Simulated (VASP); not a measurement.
# RhN (P4_2/mmc) in VASP: single point with PBE+U

Aim: the single point of RhN with PBE+U.

Everything below comes from runs of VASP 6.6.1. Logs are shortened: lines on timing, memory, paths and dates and some standing lists are left out, and cuts for length are marked.

## 1. The cell of the first run

It takes space group P4_2/mmc (No. 131, tetragonal). Conventional cell: a = 3.575 Å, b = 3.575 Å, c = 4.450 Å, α = 90.00°, β = 90.00°, γ = 90.00°. Rh (site symmetry mmm) has 4 N at 2.11 Å within 2.8 Å. Within 2.8 Å of N (site symmetry -4m2) lie 4 Rh at 2.11 Å and 2 N at 2.23 Å.

## 2. Single point, PBE+U, collinear spin, antiferromagnetic start

File INCAR:

```
ALGO = Normal ; EDIFF = 1E-7
ENCUT = 520 ; GGA = PE
ISIF = 2 ; ISMEAR = 0
ISPIN = 2 ; LASPH = T
LCHARG = T ; LDAU = T
LDAUJ = 0 0 ; LDAUL = 2 -1
LDAUPRINT = 1 ; LDAUTYPE = 2
LDAUU = 2 0 ; LELF = T
LMAXMIX = 4 ; LORBIT = 11
LREAL = F ; LVHAR = T
LWAVE = F ; MAGMOM = 4 4 -4 -4 0 0 0 0
NBANDS = 54 ; NELM = 150
PREC = Accurate ; SIGMA = 0.05
```

File KPOINTS:

```
k-points
0
Gamma
  5 5 4
```

File POSCAR:

```
RhN
1.0
    3.5746776600      3.5746776600      0.0000000000
    0.0000000000      7.1493553200      0.0000000000
    0.0000000000      0.0000000000      4.4504820600
Rh N
4 4
Direct
    0.0000000000      0.2500000000      0.0000000000
    0.5000000000      0.7500000000      0.5000000000
    0.0000000000      0.7500000000      0.0000000000
    0.5000000000      0.2500000000      0.5000000000
    0.0000000000      0.0000000000      0.2500000000
    0.0000000000      0.0000000000      0.7500000000
    0.0000000000      0.5000000000      0.2500000000
    0.0000000000      0.5000000000      0.7500000000
```

Potentials or basis: VASP PAW PBE potentials, release 64 (Rh_pv, N).

The run is started by

```bash
$ cat potpaw_PBE.64/Rh_pv/POTCAR potpaw_PBE.64/N/POTCAR > POTCAR
$ mpirun -np 1 vasp_std > vasp.out
```

OUTCAR:

```text
EDIFF = 1E-7
   ENCUT = 520
   GGA = PE
   ISIF = 2
   ISMEAR = 0
   ISPIN = 2
   LASPH = T
   LORBIT = 11
   LREAL = F
   NELM = 150
   PREC = Accurate

 ion  position               nearest neighbor table
   1  0.000  0.250  0.000-   5 2.11   6 2.11   7 2.11   8 2.11
   2  0.500  0.750  0.500-   7 2.11   8 2.11   5 2.11   6 2.11
   3  0.000  0.750  0.000-   5 2.11   6 2.11   7 2.11   8 2.11
   4  0.500  0.250  0.500-   5 2.11   6 2.11   7 2.11   8 2.11
   5  0.000  0.000  0.250-   1 2.11   2 2.11   3 2.11   4 2.11
   6  0.000  0.000  0.750-   1 2.11   2 2.11   3 2.11   4 2.11
   7  0.000  0.500  0.250-   1 2.11   3 2.11   4 2.11   2 2.11
   8  0.000  0.500  0.750-   1 2.11   3 2.11   4 2.11   2 2.11
[... 7 lines left out ...]
 A1 = (   3.5746776600,  -3.5746776600,   0.0000000000)
 A2 = (   3.5746776600,   3.5746776600,   0.0000000000)
 A3 = (   0.0000000000,   0.0000000000,   4.4504820600)

Analysis of symmetry for initial positions (statically):
=====================================================================
 Subroutine PRICEL returns following result:

  LATTYP: Found a simple tetragonal cell.
 ALAT       =     3.5746776600
 C/A-ratio  =     1.2450023424
[... 12 lines left out ...]
 Subroutine GETGRP returns: Found 16 space group operations
 (whereof  8 operations were pure point group operations)
 out of a pool of 16 trial point group operations.

The static configuration has the point symmetry D_2h.
 The point group associated with its full space group is D_4h.

Analysis of symmetry for dynamics (positions and initial velocities):
=====================================================================
 Subroutine PRICEL returns following result:

  LATTYP: Found a simple tetragonal cell.
 ALAT       =     3.5746776600
 C/A-ratio  =     1.2450023424
[... 12 lines left out ...]
 Subroutine GETGRP returns: Found 16 space group operations
 (whereof  8 operations were pure point group operations)
 out of a pool of 16 trial point group operations.

The dynamic configuration has the point symmetry D_2h.
 The point group associated with its full space group is D_4h.

Analysis of structural, dynamic, and magnetic symmetry:
=====================================================================
 Subroutine PRICEL returns following result:

  LATTYP: Found a simple tetragonal cell.
 ALAT       =     3.5746776600
 C/A-ratio  =     1.2450023424
[... 12 lines left out ...]
 Subroutine GETGRP returns: Found  8 space group operations
 (whereof  4 operations were pure point group operations)
 out of a pool of 16 trial point group operations.

The overall configuration has the point symmetry C_2h.
[... 280 lines left out ...]

 number of electron      79.9999978 magnetization      -0.0000000

 Free energy of the ion-electron system (eV)
  ---------------------------------------------------
  ext. energy  EPLUGINS =         0.00000000
  ---------------------------------------------------
  free energy    TOTEN  =       -47.19838497 eV

  energy without entropy =      -47.19350175  energy(sigma->0) =      -47.19594336

 E-fermi :   5.7131     XC(G=0): -11.3388

 val. band max:        5.7073807956   @ k =   0.2000   0.0000   0.2500
 cond. band min:       5.7471641573   @ k =   0.4000   0.0000   0.0000
 fundamental gap:      0.0397833617
 Fermi energy:         5.7131490714

 spin component 1

 k-point     1 :       0.0000    0.0000    0.0000
  band No.  band energies     occupation
      1     -40.8670      1.00000
      2     -40.8123      1.00000
      3     -40.8123      1.00000
      4     -40.8090      1.00000
      5     -40.2080      1.00000
      6     -40.1743      1.00000
[... 2633 lines left out ...]
     51      12.1268      0.00000
     52      12.5569      0.00000

 [... further k-points ...]

 [bands above 52 left out]

------------------------ aborting loop because EDIFF is reached ----------------------------------------

  FORCE on cell =-STRESS in cart. coord.  units (eV):
  Direction    XX          YY          ZZ          XY          YZ          ZX
  --------------------------------------------------------------------------------------
  -------------------------------------------------------------------------------------
  Total      -17.1915356    -17.1915356    -12.4161896      0.0004765      0.0000000      0.0000000
  in kB     -242.1667037   -242.1667037   -174.8993100      0.0067120      0.0000000      0.0000000
  external PRESSURE =    -219.7442391 kB  Pullay stress =       0.0000000 kB

 VOLUME and BASIS-vectors are now :
 -----------------------------------------------------------------------------
  energy-cutoff  :      520.00
  volume of cell :      113.74
      direct lattice vectors                 reciprocal lattice vectors
     3.574677660  3.574677660  0.000000000     0.279745503  0.000000000  0.000000000
     0.000000000  7.149355320  0.000000000    -0.139872751  0.139872751  0.000000000
     0.000000000  0.000000000  4.450482060     0.000000000  0.000000000  0.224694760

 POSITION                                       TOTAL-FORCE (eV/Angst)
 -----------------------------------------------------------------------------------
      0.00000      1.78734      0.00000        -0.000000      0.000000      0.000000
      1.78734      7.14936      2.22524        -0.000000      0.000000      0.000000
      0.00000      5.36202      0.00000        -0.000000      0.000000      0.000000
      1.78734      3.57468      2.22524        -0.000000      0.000000      0.000000
      0.00000      0.00000      1.11262        -0.000000     -0.000000     -0.000000
      0.00000      0.00000      3.33786         0.000000      0.000000      0.000000
      0.00000      3.57468      1.11262        -0.000000     -0.000000     -0.000000
      0.00000      3.57468      3.33786         0.000000     -0.000000      0.000000
 -----------------------------------------------------------------------------------
    total drift:                               -0.000000      0.000000     -0.000000

  FREE ENERGIE OF THE ION-ELECTRON SYSTEM (eV)
  ---------------------------------------------------
  free  energy   TOTEN  =       -47.1983849692 eV

  energy  without entropy=      -47.1935017546  energy(sigma->0) =      -47.19594336

 total charge

# of ion       s       p       d       tot
------------------------------------------
    1        0.257   6.234   7.118  13.609
    2        0.257   6.234   7.118  13.609
    3        0.257   6.234   7.118  13.609
    4        0.257   6.234   7.118  13.609
    5        1.281   2.246   0.000   3.526
    6        1.281   2.246   0.000   3.526
    7        1.281   2.246   0.000   3.526
    8        1.281   2.246   0.000   3.526
--------------------------------------------------
tot          6.149  33.921  28.471  68.540

 magnetization (x)

# of ion       s       p       d       tot
------------------------------------------
    1        0.000   0.000   0.000   0.000
    2        0.000   0.000   0.000   0.000
    3       -0.000  -0.000  -0.000  -0.000
    4       -0.000  -0.000  -0.000  -0.000
    5        0.000   0.000   0.000   0.000
    6        0.000   0.000   0.000   0.000
    7        0.000   0.000   0.000   0.000
    8        0.000   0.000   0.000   0.000
--------------------------------------------------
tot          0.000   0.000   0.000   0.000
```

Wall time 14 min (1 thread of Intel Xeon 8481C, shared host); peak memory 0.46 GiB.

Results:

```yaml
Free_energy: -47.1984 eV
Pressure: -22.0 GPa
Band_gap_on_the_k_mesh: zero (filled and empty bands overlap)
Net_moment: 0.00 μB per cell
Valence_electrons_inside_the_program's_atomic_spheres: Rh 13.61; N 3.53
```

Eigenvalues of the final occupation matrices:
```csv
site,spin,trace,eigenvalues
site 1 d,1,3.58,0.54 0.56 0.80 0.84 0.84
site 1 d,2,3.58,0.54 0.56 0.80 0.84 0.84
site 2 d,1,3.58,0.54 0.56 0.80 0.84 0.84
site 2 d,2,3.58,0.54 0.56 0.80 0.84 0.84
site 3 d,1,3.58,0.54 0.56 0.80 0.84 0.84
site 3 d,2,3.58,0.54 0.56 0.80 0.84 0.84
site 4 d,1,3.58,0.54 0.56 0.80 0.84 0.84
site 4 d,2,3.58,0.54 0.56 0.80 0.84 0.84
```

Caveat: the stress differs along the axes, from -24 to -17 GPa. The state reached can hang on the start; a lower one may exist.

The gap in the log of VASP goes by the Fermi energy; the results here count the filled bands.